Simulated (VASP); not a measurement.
Wanted: the native input for a VASP 6.6.1 run.

```yaml
Task: relaxation of cell and atoms
Functional: PBE
Potentials_or_basis: VASP PAW PBE potentials, release 64 (Fe, B)
Cutoff: 600 eV
k_mesh: 22 × 22 × 22
Occupations: gaussian, width 0.1 eV
Spin: no spin polarisation
Dipole_correction: no
Further_INCAR_settings: ALGO = Normal; EDIFF = 1e-06; IBRION = 2; EDIFFG = -0.01; NSW = 100; ISIF = 3
```

The structure of FeB3 lies in POSCAR:

```
FeB3
1.0
   -1.4611887029      1.4611887029      3.1646167413
    1.4611887029     -1.4611887029      3.1646167413
    1.4611887029      1.4611887029     -3.1646167413
Fe B
1 3
Direct
    0.0000000000      0.0000000000      0.0000000000
    0.5000000000      0.5000000000      0.0000000000
    0.2500000000      0.7500000000      0.5000000000
    0.7500000000      0.2500000000      0.5000000000
```

One way to write it, as run:

INCAR

```
SYSTEM = FeB3
PREC = Accurate ; ENCUT = 600
EDIFF = 1E-6 ; ISMEAR = 0
SIGMA = 0.1 ; LREAL = .FALSE.
LASPH = .TRUE. ; NELM = 80
ALGO = Normal ; ISIF = 3
LWAVE = .FALSE. ; LCHARG = .FALSE.
GGA = PE ; IBRION = 2
NSW = 100 ; EDIFFG = -0.01
```

KPOINTS

```
regular mesh
0
G
  22 22 22
  0 0 0
```

Potentials or basis: VASP PAW PBE potentials, release 64 (Fe, B).

Launch:

```console
$ cat potpaw_PBE.64/Fe/POTCAR potpaw_PBE.64/B/POTCAR > POTCAR
$ mpirun -np 1 vasp_std > vasp.out
```

It gave:

```yaml
Relaxed_volume: 6.77 Å³/atom
Relaxed_cell: a = 3.782 Å, b = 3.782 Å, c = 3.782 Å, α = 134.51°, β = 134.51°, γ = 66.29°
Space_group_after_relaxing_to_0.1_Å: I4/mmm (No. 139)
Energy_gained_by_relaxing: 0.0 meV/atom
Ionic_steps: 3
Pressure_after_relaxing: 0.0 GPa
Band_gap_on_the_k_mesh: zero (an odd number of electrons rules out a gap without spin polarisation)
```

Caveat: the run has no spin polarisation.

It took 6 min on 1 thread of Intel(R) Xeon(R) 6975P-C (Granite Rapids), with other jobs on the host, peak memory 0.49 GiB.
